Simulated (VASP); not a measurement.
Write the native input for VASP 6.6.1 that does the following.

| Property | Result |
| --- | --- |
| Task | single point |
| Functional | PBE |
| Potentials or basis | VASP PAW PBE potentials, release 64 (Ti_sv, Al) |
| Cutoff | 520 eV |
| k mesh | 6 × 6 × 2 |
| Occupations | gaussian, width 0.1 eV |
| Spin | collinear spin |
| Starting moments | [1.0, 0.0, 0.0, 0.0, 0.0, 0.0] μB |
| Dipole correction | no |
| Further INCAR settings | ALGO = Normal; EDIFF = 1e-07; NBANDS = 26 |

The structure of TiAl5 lies in POSCAR:

```
TiAl5
1.0
    2.8643190692      0.0000000000      0.0000000000
   -1.4321595346      2.4805730785      0.0000000000
    0.0000000000      0.0000000000     14.0196596277
Ti Al
1 5
Direct
    0.6666666667      0.3333333333      0.3395679730
    0.0000000000      0.0000000000      0.0071195161
    0.3333333333      0.6666666667      0.1748718051
    0.3333333333      0.6666666667      0.5027626760
    0.6666666667      0.3333333333      0.6686774184
    0.3333333333      0.6666666667      0.8392232712
```

The cell was generated, and may not be a known phase.

The input as run:

INCAR

```
SYSTEM = TiAl5
PREC = Accurate
ENCUT = 520
EDIFF = 1E-7
ISMEAR = 0
SIGMA = 0.1
LREAL = .FALSE.
LASPH = .TRUE.
NELM = 150
ALGO = Normal
ISIF = 2
LWAVE = .FALSE.
LCHARG = .TRUE.
ISPIN = 2
MAGMOM = 1 0 0 0 0 0
LORBIT = 11
LMAXMIX = 4
GGA = PE
LELF = .TRUE.
LVHAR = .TRUE.
NBANDS = 26
```

KPOINTS

```
regular mesh
0
G
  6 6 2
  0 0 0
```

Potentials or basis: VASP PAW PBE potentials, release 64 (Ti_sv, Al).

Run with:

```sh
$ cat potpaw_PBE.64/Ti_sv/POTCAR potpaw_PBE.64/Al/POTCAR > POTCAR
$ mpirun -np 1 vasp_std > vasp.out
```

Results of the run:

* Pressure: 0.2 GPa
* Largest force: 0.012 eV/Å
* Net moment: 0.00 μB per cell
* Valence electrons inside the program's atomic spheres: Ti 10.28; Al 0.77, 0.79, 0.76 (each value once)

Caveat: the k points lie up to 0.42 Å⁻¹ apart.

Wall time 2.2 min on 1 thread of Intel(R) Xeon(R) Platinum 8488C (Sapphire Rapids), with other jobs on the host, peak memory 0.3 GiB.
